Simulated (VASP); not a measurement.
# SiC2 (Fm-3m) in VASP: single point with r2SCAN

Aim: the single point of SiC2 with r2SCAN.

All numbers are computed with VASP 6.6.1; they aren't measurements. Logs are shortened: lines on timing, memory, paths and dates and some standing lists are left out, and cuts for length are marked.

### 1 The cell of the first run

It takes space group Fm-3m (No. 225, cubic). The conventional cell has a = 5.484 Å, b = 5.484 Å, c = 5.484 Å, α = 90.00°, β = 90.00°, γ = 90.00°. Si (site symmetry m-3m) has 8 C at 2.37 Å within 3.1 Å. C (site symmetry -43m) has 4 Si at 2.37 Å and 6 C at 2.74 Å within 3.1 Å.

### 2 Single point, r2SCAN

POSCAR

```
SiC2
1.0
    0.0000000000      2.7419010000      2.7419010000
    2.7419010000      0.0000000000      2.7419010000
    2.7419010000      2.7419010000      0.0000000000
Si C
1 2
Direct
    0.0000000000      0.0000000000      0.0000000000
    0.2500000000      0.2500000000      0.2500000000
    0.7500000000      0.7500000000      0.7500000000
```

INCAR.step1

```
PREC     = Accurate       # precision mode
ENCUT    = 660            # plane-wave cutoff, eV
ISMEAR   = -1             # smearing method
SIGMA    = 0.1            # smearing width, eV
LREAL    = F              # projectors in reciprocal space
LASPH    = T              # aspherical terms in the spheres
NELM     = 120            # most SCF steps
NBANDS   = 13             # bands
GGA      = PE             # functional
ALGO     = Normal         # electronic algorithm
EDIFF    = 1E-5           # SCF threshold, eV
LWAVE    = T              # write WAVECAR
LCHARG   = F              # write CHGCAR
GGA_COMPAT= F
```

INCAR.step2

```
PREC     = Accurate       # precision mode
ENCUT    = 660            # plane-wave cutoff, eV
EDIFF    = 1E-6           # SCF threshold, eV
ISMEAR   = -1             # smearing method
SIGMA    = 0.1            # smearing width, eV
LREAL    = F              # projectors in reciprocal space
LASPH    = T              # aspherical terms in the spheres
NELM     = 120            # most SCF steps
ALGO     = Normal         # electronic algorithm
ISIF     = 2              # what is computed and relaxed
LWAVE    = F              # write WAVECAR
LCHARG   = F              # write CHGCAR
METAGGA  = R2SCAN         # meta-GGA
LMIXTAU  = T            
NBANDS   = 13             # bands
ISTART   = 1            
GGA_COMPAT= F
```

KPOINTS

```
regular mesh
0
Gamma
  11 11 11
```

Potentials or basis: VASP PAW PBE potentials, release 64 (Si, C).

Launch:

```sh
$ cat potpaw_PBE.64/Si/POTCAR potpaw_PBE.64/C/POTCAR > POTCAR
$ cp INCAR.step1 INCAR
$ mpirun -np 1 vasp_std > vasp.out
$ cp INCAR.step2 INCAR
$ mpirun -np 1 vasp_std > vasp.out
```

OUTCAR:

```text
PREC = Accurate
   ENCUT = 660
   EDIFF = 1E-6
   ISMEAR = -1
   LREAL = F
   LASPH = T
   NELM = 120
   ISIF = 2
   METAGGA = R2SCAN
   ISTART = 1

 ion  position               nearest neighbor table
   1  0.000  0.000  0.000-   3 2.37   3 2.37   2 2.37   2 2.37   3 2.37   2 2.37   3 2.37   2 2.37

   2  0.250  0.250  0.250-   1 2.37   1 2.37   1 2.37   1 2.37
   3  0.750  0.750  0.750-   1 2.37   1 2.37   1 2.37   1 2.37

  LATTYP: Found a face centered cubic cell.
 ALAT       =     5.4838020000

  Lattice vectors:

 A1 = (   0.0000000000,   2.7419010000,   2.7419010000)
 A2 = (   2.7419010000,   0.0000000000,   2.7419010000)
 A3 = (   2.7419010000,   2.7419010000,   0.0000000000)

Analysis of symmetry for initial positions (statically):
=====================================================================
 Subroutine PRICEL returns:
 Original cell was already a primitive cell.

 Routine SETGRP: Setting up the symmetry group for a
 face centered cubic supercell.

 Subroutine GETGRP returns: Found 48 space group operations
 (whereof 48 operations were pure point group operations)
 out of a pool of 48 trial point group operations.

The static configuration has the point symmetry O_h .

Analysis of symmetry for dynamics (positions and initial velocities):
=====================================================================
 Subroutine PRICEL returns:
 Original cell was already a primitive cell.

 Routine SETGRP: Setting up the symmetry group for a
 face centered cubic supercell.

 Subroutine GETGRP returns: Found 48 space group operations
 (whereof 48 operations were pure point group operations)
 out of a pool of 48 trial point group operations.

The dynamic configuration has the point symmetry O_h .

 Subroutine INISYM returns: Found 48 space group operations
 (whereof 48 operations are pure point group operations),
 and found     1 'primitive' translations

----------------------------------------------------------------------------------------

                                     Primitive cell

  volume of cell :      41.2273

  direct lattice vectors                    reciprocal lattice vectors
     0.000000000  2.741901000  2.741901000    -0.182355235  0.182355235  0.182355235
     2.741901000  0.000000000  2.741901000     0.182355235 -0.182355235  0.182355235
[... 88 lines left out ...]
   LREAL  =      F    real-space projection
[... 7 lines left out ...]
   TEBEG  =    0.0;   TEEND  =   0.0 temperature during run
   PSTRESS=    0.0 pullay stress
   NELECT =      12.0000    total number of electrons
   NUPDOWN=      -1.0000    fix difference up-down
   EMIN   =  10.00;   EMAX   =-10.00  energy-range for DOS
   EFERMI =   0.00;   METHOD = LEGACY
   ISMEAR =    -1;   SIGMA  =   0.10  broadening in eV -4-tet -1-fermi 0-gaus
   EFERMI_NEDOS =   21; number of points for ismear=-14 and -15
   IALGO  =     38    algorithm
   IMIX   =      4    mixing-type and parameters
     AMIX     =   0.40;   BMIX     =  1.00
     AMIX_MAG =   1.60;   BMIX_MAG =  1.00
  volume/ion in A,a.u.               =      13.74        92.74
  Fermi-wavevector in a.u.,A,eV,Ry     =   1.084943  2.050244 16.015427  1.177101
  Thomas-Fermi vector in A             =   2.221045
   LORBIT       =      0    0 simple, 1 ext, 2 COOP (PROOUT), +10 PAW based schemes
   METAGGA = R2SCAN    functional components
   LHFCALC =     F    Hartree Fock is set to
   AEXX    =    0.0000 exact exchange contribution
   IVDW    =     0    specifies the selected vdW correction
   LEPSILON=     F    determine dielectric tensor
   LRPA    =     F    only Hartree local field effects (RPA)
 non-spin polarized calculation
  energy-cutoff  :      660.00
  volume of cell :       41.23
 maximum number of plane-waves:      1603
   NGX = 17   NGY = 17   NGZ = 17

 number of electron      12.0000000 magnetization

 Free energy of the ion-electron system (eV)
  ---------------------------------------------------
  ext. energy  EPLUGINS =         0.00000000
  ---------------------------------------------------
  free energy    TOTEN  =       -20.40737553 eV

  energy without entropy =      -20.35539760  energy(sigma->0) =      -20.38138656

 E-fermi :   4.2851     XC(G=0): -10.7411

 val. band max:        4.2809944253   @ k =   0.4545   0.2727   0.0909
 cond. band min:       4.2905047620   @ k =   0.0000   0.0000   0.0000
 fundamental gap:      0.0095103367
 Fermi energy:         4.2850505994

 k-point     1 :       0.0000    0.0000    0.0000
  band No.  band energies     occupation
      1     -10.1597      2.00000
      2      -2.6342      2.00000
      3       2.2656      2.00000
      4       2.2656      2.00000
      5       2.2656      2.00000
      6       4.2905      0.97274
      7       4.2905      0.97274
      8       4.2905      0.97266
      9       5.3474      0.00005
     10       8.9953      0.00000
     11       8.9953      0.00000
     12       8.9953      0.00000
     13      14.4557      0.00000
[... 354 lines left out ...]
  band No.  band energies     occupation
      1      -9.0671      2.00000
      2      -4.3580      2.00000
      3      -0.7059      2.00000
      4       2.3304      2.00000
      5       2.5387      2.00000
      6       2.5633      2.00000
      7       3.2260      1.99995
      8       5.8444      0.00000
      9       7.7911      0.00000
     10       9.6559      0.00000
     11      10.9066      0.00000
     12      11.4428      0.00000
     13      15.1204      0.00000

 [... further k-points ...]

------------------------ aborting loop because EDIFF is reached ----------------------------------------

  FORCE on cell =-STRESS in cart. coord.  units (eV):
  Direction    XX          YY          ZZ          XY          YZ          ZX
  --------------------------------------------------------------------------------------
  -------------------------------------------------------------------------------------
  Total       -8.7773060     -8.7773060     -8.7773060      0.0000000      0.0000000     -0.0000000
  in kB     -341.1037677   -341.1037677   -341.1037677      0.0000000      0.0000000     -0.0000000
  external PRESSURE =    -341.1037677 kB  Pullay stress =       0.0000000 kB

 VOLUME and BASIS-vectors are now :
 -----------------------------------------------------------------------------
  energy-cutoff  :      660.00
  volume of cell :       41.23
      direct lattice vectors                 reciprocal lattice vectors
     0.000000000  2.741901000  2.741901000    -0.182355235  0.182355235  0.182355235
     2.741901000  0.000000000  2.741901000     0.182355235 -0.182355235  0.182355235
     2.741901000  2.741901000  0.000000000     0.182355235  0.182355235 -0.182355235

 POSITION                                       TOTAL-FORCE (eV/Angst)
 -----------------------------------------------------------------------------------
      0.00000      0.00000      0.00000        -0.000000     -0.000000     -0.000000
      1.37095      1.37095      1.37095        -0.000000     -0.000000     -0.000000
      4.11285      4.11285      4.11285         0.000000      0.000000      0.000000
 -----------------------------------------------------------------------------------
    total drift:                               -0.000000     -0.000000      0.000000

  FREE ENERGIE OF THE ION-ELECTRON SYSTEM (eV)
  ---------------------------------------------------
  free  energy   TOTEN  =       -20.4073755252 eV

  energy  without entropy=      -20.3553975985  energy(sigma->0) =      -20.38138656
```

OUTCAR.step1:

```text
PREC = Accurate
   ENCUT = 660
   ISMEAR = -1
   LREAL = F
   LASPH = T
[... 608 lines left out ...]
      0.00000      0.00000      0.00000        -0.000000      0.000000      0.000000
      1.37095      1.37095      1.37095        -0.000000     -0.000000     -0.000000
      4.11285      4.11285      4.11285         0.000000      0.000000      0.000000
 -----------------------------------------------------------------------------------
    total drift:                               -0.000000     -0.000000      0.000000

  FREE ENERGIE OF THE ION-ELECTRON SYSTEM (eV)
  ---------------------------------------------------
  free  energy   TOTEN  =       -16.0760231255 eV

  energy  without entropy=      -16.0211524513  energy(sigma->0) =      -16.04858779
```

OSZICAR.step1:

```text
N       E                     dE             d eps       ncg     rms          rms(c)
DAV:   1     0.202487095954E+02    0.20249E+02   -0.59189E+03  1456   0.928E+02
DAV:   2    -0.143142497062E+02   -0.34563E+02   -0.31919E+02  1882   0.138E+02
DAV:   3    -0.162938723184E+02   -0.19796E+01   -0.19459E+01  1801   0.279E+01
DAV:   4    -0.163151256608E+02   -0.21253E-01   -0.21244E-01  1666   0.332E+00
DAV:   5    -0.163153571057E+02   -0.23144E-03   -0.23143E-03  1781   0.348E-01    0.334E+00
DAV:   6    -0.160728287240E+02    0.24253E+00   -0.31072E-01  1526   0.361E+00    0.163E+00
DAV:   7    -0.160734634478E+02   -0.63472E-03   -0.58864E-02  1761   0.150E+00    0.730E-01
DAV:   8    -0.160754648598E+02   -0.20014E-02   -0.51029E-03  1706   0.524E-01    0.145E-01
DAV:   9    -0.160758529161E+02   -0.38806E-03   -0.62971E-04  1746   0.176E-01    0.889E-02
DAV:  10    -0.160760243867E+02   -0.17147E-03   -0.36506E-04  1621   0.115E-01    0.139E-02
DAV:  11    -0.160760231255E+02    0.12612E-05   -0.72022E-06  1288   0.188E-02
   1 F= -.16076023E+02 E0= -.16048588E+02  d E =-.548707E-01
```

It took 69 s on 1 thread of Intel Xeon 8259CL, shared host; peak memory 0.2 GiB.

What came out:

```
Free energy            : -20.4074 eV
Pressure               : -34.1 GPa
Band gap on the k mesh : zero (bands 6 and 7 overlap by 2.46 eV)
```

Caveat: the cell stands under tension; the PAW data sets were made with another functional, which shifts forces and pressure a little.
